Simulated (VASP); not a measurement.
Al2Cu3:

```
CELL_PARAMETERS angstrom
2.68950 0.00000 0.00000
-1.34475 2.32918 0.00000
0.00000 0.00000 22.21094
ATOMIC_POSITIONS crystal
Al 0.33333 0.66667 0.05000
Al 0.33333 0.66667 0.85000
Al 0.66667 0.33333 0.15000
Al 0.66667 0.33333 0.95000
Cu 0.33333 0.66667 0.25000
Cu 0.33333 0.66667 0.45000
Cu 0.33333 0.66667 0.65000
Cu 0.66667 0.33333 0.35000
Cu 0.66667 0.33333 0.55000
Cu 0.66667 0.33333 0.75000
```

- Program: VASP 6.6.1
- Task: relaxation of cell and atoms
- Functional: PBE
- Potentials or basis: VASP PAW PBE potentials, release 64 (Al, Cu)
- Cutoff: 600 eV
- k mesh: 6 × 6 × 1
- Occupations: gaussian, width 0.1 eV
- Spin: no spin polarisation

At the start: pressure -1.2 GPa; volume 13.91 Å³/atom.

Q: How do energy, volume and symmetry change on relaxing?

A: Over 15 steps the energy falls by 71.3 meV/atom and the volume is 13.78 Å³/atom (-1.0 %); space group P-3m1 (No. 164, to 0.1 Å) before and after.

Step by step:
```
step  energy change (eV)  largest force (eV/Å)  pressure (GPa)  volume (Å³)
   1              0.0000                1.3842           -1.21       139.14
   2             -0.1709                0.9498            0.05       137.03
   3             -0.2705                0.7259            3.50       133.00
   4             -0.2782                0.6457            3.02       133.85
   5             -0.3848                0.6445            0.70       136.38
   6             -0.4307                0.7104           -1.26       139.11
   7             -0.5044                0.5124           -0.60       138.11
   8             -0.5584                0.5174            0.91       136.00
   9             -0.6064                0.4751            0.67       136.50
  10             -0.6627                0.3680           -0.01       137.76
  11             -0.7034                0.1895           -0.14       137.83
  12             -0.7043                0.1733           -0.17       137.84
  13             -0.7113                0.0626            0.15       137.38
  14             -0.7115                0.0718            0.23       137.27
  15             -0.7128                0.0367           -0.21       137.81
```

Final structure:
```
Al Cu
1.0
     2.71104    0.00000    0.00000
    -1.35552    2.34783    0.00000
     0.00000    0.00000   21.65039
Al Cu
4 6
Cartesian
  0.0000 1.5652 1.2925
  0.0000 1.5652 17.9581
  1.3555 0.7826 3.6923
  1.3555 0.7826 20.3579
  0.0000 1.5652 5.7536
  0.0000 1.5652 9.8211
  0.0000 1.5652 13.8548
  1.3555 0.7826 7.7956
  1.3555 0.7826 11.8293
  1.3555 0.7826 15.8968
```

Caveat: the k points lie up to 0.45 Å⁻¹ apart in the final cell, too coarse for converged energies and pressures of a metal.

Timing: the PBE cell relaxation behind this (10 atoms in its input) took 13 min on one MPI rank of AMD EPYC 9R45 (Zen 5). Launch command: `mpirun -np 1 vasp_std > vasp.out`. The host was shared with other jobs.
